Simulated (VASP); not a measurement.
Wanted: the native input for a VASP 6.6.1 run.

```yaml
Task: single point
Functional: PBE
Potentials_or_basis: VASP PAW PBE potentials, release 64 (Ge_d, Sb, Te)
Cutoff: 520 eV
k_mesh: 9 × 9 × 2
Occupations: gaussian, width 0.03 eV
Spin: no spin polarisation
Dipole_correction: no
Further_INCAR_settings: ALGO = Fast; EDIFF = 1e-06; NBANDS = 44
```

The structure of Ge2Sb2Te5 lies in POSCAR:

```
Ge2Sb2Te5
1.0
    3.9655000000      0.0000000000      0.0000000000
   -1.9827500000      3.4342237387      0.0000000000
    0.0000000000      0.0000000000     18.6894000000
Ge Sb Te
2 2 5
Direct
    0.0000000000      0.0000000000      0.3314713560
    0.0000000000      0.0000000000      0.6685286440
    0.3333333333      0.6666666667      0.1121550832
    0.6666666667      0.3333333333      0.8878449168
    0.0000000000      0.0000000000      0.0000000000
    0.3333333333      0.6666666667      0.7913602895
    0.6666666667      0.3333333333      0.2086397105
    0.3333333333      0.6666666667      0.4097504733
    0.6666666667      0.3333333333      0.5902495267
```

These files were run (other wordings do the same):

INCAR

```
SYSTEM = Ge2Sb2Te5
PREC     = Accurate       ! precision mode
ENCUT    = 520            ! plane-wave cutoff, eV
EDIFF    = 1E-6           ! SCF threshold, eV
ISMEAR   = 0              ! smearing method
SIGMA    = 0.03           ! smearing width, eV
LREAL    = .FALSE.        ! projectors in reciprocal space
LASPH    = .TRUE.         ! aspherical terms in the spheres
NELM     = 100            ! most SCF steps
ALGO     = Fast           ! electronic algorithm
ISIF     = 2              ! what is computed and relaxed
LWAVE    = .FALSE.        ! write WAVECAR
LCHARG   = .FALSE.        ! write CHGCAR
GGA      = PE             ! functional
NBANDS   = 44             ! bands
```

KPOINTS

```
regular mesh
0
G
  9 9 2
  0 0 0
```

Potentials or basis: VASP PAW PBE potentials, release 64 (Ge_d, Sb, Te).

Run with:

```console
$ cat potpaw_PBE.64/Ge_d/POTCAR potpaw_PBE.64/Sb/POTCAR potpaw_PBE.64/Te/POTCAR > POTCAR
$ mpirun -np 1 vasp_std > vasp.out
```

Results of the run:

```
Pressure               : 6.6 GPa
Largest force          : 0.667 eV/Å
Band gap on the k mesh : zero (bands 34 and 35 overlap by 0.68 eV)
```

Caveat: the cell stands under pressure; spin-orbit coupling is left out, which moves the levels of the heavy elements; this functional lacks dispersion, which binds layers or chains, so the pressure and a relaxed spacing across them are unreliable.

Wall time 5.8 min on 1 thread of Oxide Virtual Turin-like Processor (shared host), peak memory 0.46 GiB.
